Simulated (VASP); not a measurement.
A run of VASP 6.6.1 is set up as follows.

The input INCAR:

```
PREC = Accurate
ENCUT = 500
EDIFF = 1E-6
ISMEAR = -1
SIGMA = 0.05
LREAL = F
LASPH = T
NELM = 120
ALGO = Normal
ISIF = 2
LWAVE = F
LCHARG = T
GGA = CA
LELF = T
LVHAR = T
NBANDS = 8
GGA_COMPAT = F
```

KPOINTS

```
regular mesh
0
Gamma
  17 17 17
```

File POSCAR:

```
P
1.0
   -1.1519580836      1.1519580836      1.1519580836
    1.1519580836     -1.1519580836      1.1519580836
    1.1519580836      1.1519580836     -1.1519580836
P
1
Direct
    0.0000000000      0.0000000000      0.0000000000
```

Potentials or basis: VASP PAW LDA potentials, release 64 (P).

Launch:

```bash
$ cat potpaw_LDA.64/P/POTCAR > POTCAR
$ mpirun -np 1 vasp_std > vasp.out
```

Question: Predict the band gap on the k mesh.

Answer: Zero (an odd number of electrons rules out a gap without spin polarisation).

Question: What does it give for the pressure?

Answer: 431.7 GPa.

Caveat: the cell stands under pressure; an odd number of electrons without spin polarisation forces a metal; a magnetic or distorted state may lie lower.

Timing: the LDA single point behind this took 7.5 s on one MPI rank of Intel Xeon 8481C. The host was shared, so the time is rough.
